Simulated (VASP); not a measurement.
LuAl3N4: relaxation of cell and atoms with PBE

Crystal: LuAl3N4.

```xyz
8
Lattice="5.2868 0.0000 0.0000 -2.6434 4.5785 0.0000 0.0000 0.0000 4.4902" Properties=species:S:1:pos:R:3 pbc="T T T"
Lu    0.0000    0.0000    2.2451
Al    1.2166    2.3499    2.2451
Al    0.0000    4.4572    2.2451
Al   -1.2166    2.3499    2.2451
N     2.6434    1.5262    2.2451
N    -1.2480    3.7729    2.2451
N     0.0000    1.6112    2.2451
N     1.2480    3.7729    2.2451
```

The cell was generated, and may not be a known phase.

- Program: VASP 6.6.1
- Task: relaxation of cell and atoms
- Functional: PBE
- Potentials or basis: VASP PAW PBE potentials, release 64 (Lu, Al, N)
- Cutoff: 800 eV
- k mesh: 3 × 3 × 3
- Occupations: gaussian, width 0.15 eV
- Spin: no spin polarisation
- Dipole correction: no
- Second try: not_converged
- Further INCAR settings: ALGO = All; EDIFF = 1e-07; IBRION = 2; EDIFFG = -0.08; NSW = 36; ISIF = 3

The relaxed volume is 21.04 Å³/atom. The relaxed cell is a = 6.557 Å, b = 6.557 Å, c = 4.520 Å, α = 90.00°, β = 90.00°, γ = 120.00°. The space group after relaxing (to 0.1 Å) is P-6m2 (No. 187), the pressure after relaxing is 0.2 GPa and the largest force after relaxing is 0.036 eV/Å. The band gap on the k mesh is 0.80 eV (least direct gap 1.13 eV).

Forces in eV/Å, atoms in the order of the input:
```
Lu   0.000  0.000  0.000
Al  -0.020  0.012  0.000
Al   0.000 -0.024  0.000
Al   0.020  0.012  0.000
N    0.000  0.000  0.000
N    0.031 -0.018  0.000
N    0.000  0.036  0.000
N   -0.031 -0.018  0.000
```

Stress tensor (GPa, compression positive):
```
0.03 0.00 0.00
0.00 0.03 0.00
0.00 0.00 0.50
```

Final structure:
```cif
data_structure
_symmetry_space_group_name_H-M 'P 1'
_symmetry_Int_Tables_number 1
_cell_length_a 6.5573
_cell_length_b 6.5573
_cell_length_c 4.5197
_cell_angle_alpha 90.000
_cell_angle_beta 90.000
_cell_angle_gamma 120.000
_cell_volume 168.30
loop_
_atom_site_label
_atom_site_type_symbol
_atom_site_fract_x
_atom_site_fract_y
_atom_site_fract_z
_atom_site_occupancy
Lu1 Lu 0.00000 0.00000 0.50000 1
Al1 Al 0.49909 0.50091 0.50000 1
Al2 Al 0.49909 0.99818 0.50000 1
Al3 Al 0.00182 0.50091 0.50000 1
N1 N 0.66667 0.33333 0.50000 1
N2 N 0.18171 0.81829 0.50000 1
N3 N 0.18171 0.36342 0.50000 1
N4 N 0.63658 0.81829 0.50000 1
```

Levels at points of the mesh, in eV from the valence-band top:
```csv
k point,band 23,band 24,band 25,band 26,band 27,band 28,band 29,band 30,band 31,band 32
"(0.00, 0.00, 0.00)",-0.67,-0.67,-0.44,-0.44,-0.33,0.80,3.25,4.35,4.35,5.01
```

It took 16 min on 4 MPI ranks on Intel(R) Xeon(R) 6975P-C (Granite Rapids) (shared host), peak memory 0.38 GiB a rank.

Caveat: the k points lie up to 0.46 Å⁻¹ apart in the final cell; the volume moved by over 15 % at a fixed basis, so the end points are rough; spin-orbit coupling is left out, which moves the levels of the heavy elements; the relaxation stopped at a loose force limit of 0.08 eV/Å, so its end isn't a converged minimum. A k mesh can miss the band edges.
